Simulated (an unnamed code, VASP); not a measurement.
Two plane-wave programs on TiCo

```
Ti Co
1.0
     2.98611    0.00000    0.00000
     0.00000    2.98611    0.00000
     0.00000    0.00000    2.98611
Ti Co
1 1
Direct
  0.00000 0.00000 0.96651
  0.50000 0.50000 0.50000
```

Change from the starting cell: all Ti atoms moved -0.100 Å, as atom 1 along Cartesian [0 0 1].

Alike in both runs: task single point; functional PBEsol; k mesh 16 × 16 × 16; occupations gaussian, width 0.15 eV; collinear spin.

|  | VASP | unnamed code |
| --- | --- | --- |
| version | VASP 6.6.1 | unnamed code |
| potentials or method | VASP PAW PBE potentials, release 64 (Ti_sv, Co) | scalar-relativistic, plane waves, PAW |
| plane-wave cutoff (eV) | 520 | 420 |
| valence electrons in the cell | 21 | 29 |

The unnamed code gave:

| Property | Result |
| --- | --- |
| gap on the k mesh at the Fermi level (eV) | none |
| pressure (GPa) | -7.1 |
| traceless stress, the component that is largest in VASP (GPa) | -0.18 |
| rms of the force components (eV/Å) | 0.256 |
| net moment per atom (μB) | 0.40 |
| size of the moment on the site where the two differ most (μB) | 0.86 |

Q: What did VASP give for the same quantities?

A: gap on the k mesh at the Fermi level (eV): none; pressure (GPa): -9.4; traceless stress, the component that is largest in VASP (GPa): -0.23; rms of the force components (eV/Å): 0.219; net moment per atom (μB): 0.00; size of the moment on the site where the two differ most (μB): 0.00.

The net moments are unlike, so the other rows may belong to different states. VASP's potentials were made for PBE, not for PBEsol. Site moments also hang on the region over which each program counts them. Atom by atom the forces differ by 0.037 eV/Å (rms over components). A gap of «none» marks a metal or a gap that the smearing closes. VASP's potentials hold 21 valence electrons a cell and the unnamed code's 29, so a difference there can come from the potentials and not from the codes.

Run times:

|  | VASP | unnamed code |
| --- | --- | --- |
| wall time | not given | 35 s |
| run on | 1 core | 1 thread |
| processor | Intel Xeon (Emerald Rapids) | Intel Xeon 6975P-C (Granite Rapids) |
| launch command | `mpirun -np 1 vasp_std > vasp.out` | `dft run input.yaml --threads 1 --pin off --max-ram 2560MiB --backend cpu --events-out ev --progress --plain --runs-dir out` |

Each time is that of a single run on a shared host, so it is rough. A run may also have computed things that aren't shown. The unnamed code was a development build.
